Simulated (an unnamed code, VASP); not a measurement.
# FeSi in VASP and in the unnamed code

Contents of INCAR:

```
ALGO = Normal
EDIFF = 1E-6
EDIFFG = -0.01
ENCUT = 600
GGA = PS
IBRION = 2
ISIF = 3
ISMEAR = 0
LASPH = True
LCHARG = False
LREAL = False
LWAVE = False
NELM = 100
NSW = 50
PREC = Accurate
SIGMA = 0.05
```

File KPOINTS:

```
k-points
0
Gamma
  8 8 8
```

POSCAR

```
FeSi
1.0
    4.4035373333      0.0000000000      0.0000000000
    0.0000000000      4.4035373333      0.0000000000
    0.0000000000      0.0000000000      4.4035373333
Fe Si
4 4
Direct
    0.1368615787      0.1368615787      0.1368615787
    0.3631384213      0.8631384213      0.6368615787
    0.6368615787      0.3631384213      0.8631384213
    0.8631384213      0.6368615787      0.3631384213
    0.8409949847      0.8409949847      0.8409949847
    0.6590050153      0.1590050153      0.3409949847
    0.3409949847      0.6590050153      0.1590050153
    0.1590050153      0.3409949847      0.6590050153
```

Input for the unnamed code:

```yaml
crystal:
  lattice:
    - [4.4035373333, 0.0, 0.0]
    - [0.0, 4.4035373333, 0.0]
    - [0.0, 0.0, 4.4035373333]
  atoms:
    - { symbol: Fe, position: [0.1368615787, 0.1368615787, 0.1368615787] }
    - { symbol: Fe, position: [0.3631384213, 0.8631384213, 0.6368615787] }
    - { symbol: Fe, position: [0.6368615787, 0.3631384213, 0.8631384213] }
    - { symbol: Fe, position: [0.8631384213, 0.6368615787, 0.3631384213] }
    - { symbol: Si, position: [0.8409949847, 0.8409949847, 0.8409949847] }
    - { symbol: Si, position: [0.6590050153, 0.1590050153, 0.3409949847] }
    - { symbol: Si, position: [0.3409949847, 0.6590050153, 0.1590050153] }
    - { symbol: Si, position: [0.1590050153, 0.3409949847, 0.6590050153] }
basis:
  ecutwfc: 420
  ecutrho_ratio: 4
kpoints:
  mp_grid: { grid: [8, 8, 8] }
hamiltonian:
  xc: pbesol
scf:
  occupations: { method: gaussian, width: 0.05 }
output:
  forces: true
  stress: true
  eigenvalues: true
relax:
  f_tol: 0.01
  max_steps: 30
  cell: { stress_tol: 0.04 }
```

Alike in both runs: task relaxation of cell and atoms; functional PBEsol; k mesh 8 × 8 × 8; occupations gaussian, width 0.05 eV; no spin polarisation.

```csv
,VASP,unnamed code
version,VASP 6.6.1,unnamed code
potentials or method,"VASP PAW PBE potentials, release 64 (Fe, Si)","scalar-relativistic, plane waves, PAW"
plane-wave cutoff (eV),600,420
valence electrons in the cell,48,80
```

|  | VASP | unnamed code | unnamed code less VASP |
| --- | --- | --- | --- |
| gap on the k mesh at the Fermi level, each at its own relaxed structure (eV) | 0.14 | 0.15 | +0.009 |
| relaxed volume (Å³/atom) | 10.70 | 10.67 | -0.022 |
| relaxed length of the cell vector where the two differ most in proportion (Å) | 4.407 | 4.404 | -0.0030 |

VASP's potentials were made for PBE, not for PBEsol. VASP's potentials hold 48 valence electrons a cell and the unnamed code's 80, so a difference there can come from the potentials and not from the codes.

Time and hardware:

- unnamed code: 39 s of wall time on 2 threads of an Intel Xeon at 2.5 GHz (Skylake/Cascade Lake), started by `dft run input.yaml --threads 2 --pin off --max-ram 5120MiB --backend cpu --events-out ev --progress --plain --runs-dir out`.

Each time is that of a single run on a shared host, so it is rough. The unnamed code's time covers its whole relaxation, of 2 steps. The unnamed code was a development build. These times show the scale of the cost.
